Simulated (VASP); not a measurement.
Input of a VASP 6.6.1 run:

POSCAR

```
CrO2
1.0
    2.5992331896      0.0000000000      0.0000000000
   -1.2996165948      2.2510019725      0.0000000000
    0.0000000000      0.0000000000     28.8147732808
Cr O
1 2
Direct
    0.3333333333      0.6666666667      0.3123397818
    0.6666666667      0.3333333333      0.3520772018
    0.6666666667      0.3333333333      0.2726023618
```

Contents of INCAR.step1:

```
PREC     = Accurate       # precision mode
ENCUT    = 520            # plane-wave cutoff, eV
ISMEAR   = -1             # smearing method
SIGMA    = 0.02           # smearing width, eV
LREAL    = F              # projectors in reciprocal space
LASPH    = T              # aspherical terms in the spheres
NELM     = 80             # most SCF steps
LDIPOL   = T            
IDIPOL   = 3            
DIPOL    = 0.5 0.5 0.312
NBANDS   = 19             # bands
GGA      = PE             # functional
ALGO     = Normal         # electronic algorithm
EDIFF    = 1E-4           # SCF threshold, eV
LWAVE    = T              # write WAVECAR
LCHARG   = F              # write CHGCAR
```

Contents of INCAR.step2:

```
PREC     = Accurate       # precision mode
ENCUT    = 520            # plane-wave cutoff, eV
EDIFF    = 1E-6           # SCF threshold, eV
ISMEAR   = -1             # smearing method
SIGMA    = 0.02           # smearing width, eV
LREAL    = F              # projectors in reciprocal space
LASPH    = T              # aspherical terms in the spheres
NELM     = 80             # most SCF steps
ALGO     = Normal         # electronic algorithm
ISIF     = 2              # what is computed and relaxed
LWAVE    = F              # write WAVECAR
LCHARG   = F              # write CHGCAR
LDIPOL   = T            
IDIPOL   = 3            
DIPOL    = 0.5 0.5 0.312
METAGGA  = R2SCAN         # meta-GGA
LMIXTAU  = T            
NBANDS   = 19             # bands
ISTART   = 1
```

Contents of KPOINTS:

```
Automatic mesh
0
Gamma
  12 12 1
```

Potentials or basis: VASP PAW PBE potentials, release 64 (Cr_pv, O).

Run with:

```sh
$ cat potpaw_PBE.64/Cr_pv/POTCAR potpaw_PBE.64/O/POTCAR > POTCAR
$ cp INCAR.step1 INCAR
$ mpirun -np 1 vasp_std > vasp.out
$ cp INCAR.step2 INCAR
$ mpirun -np 1 vasp_std > vasp.out
```

**Question.** Predict the largest force.

**Answer.** 0.170 eV/Å.

**Question.** Estimate the band gap on the k mesh.

**Answer.** 0.43 eV (least direct gap 1.65 eV).

Forces in eV/Å, atoms in the order of the input:
```
Cr   0.000  0.000  0.000
O    0.000  0.000  0.170
O    0.000  0.000 -0.170
```

Caveat: the PAW data sets were made with another functional, which shifts forces and pressure a little. Spin polarisation is off, so any magnetic state and its effect on volume and gap are missing.

The r2SCAN single point behind this (3 atoms in its input) took 3.8 min on one MPI rank of Intel Xeon 6975P-C (Granite Rapids). The host was shared with other jobs.
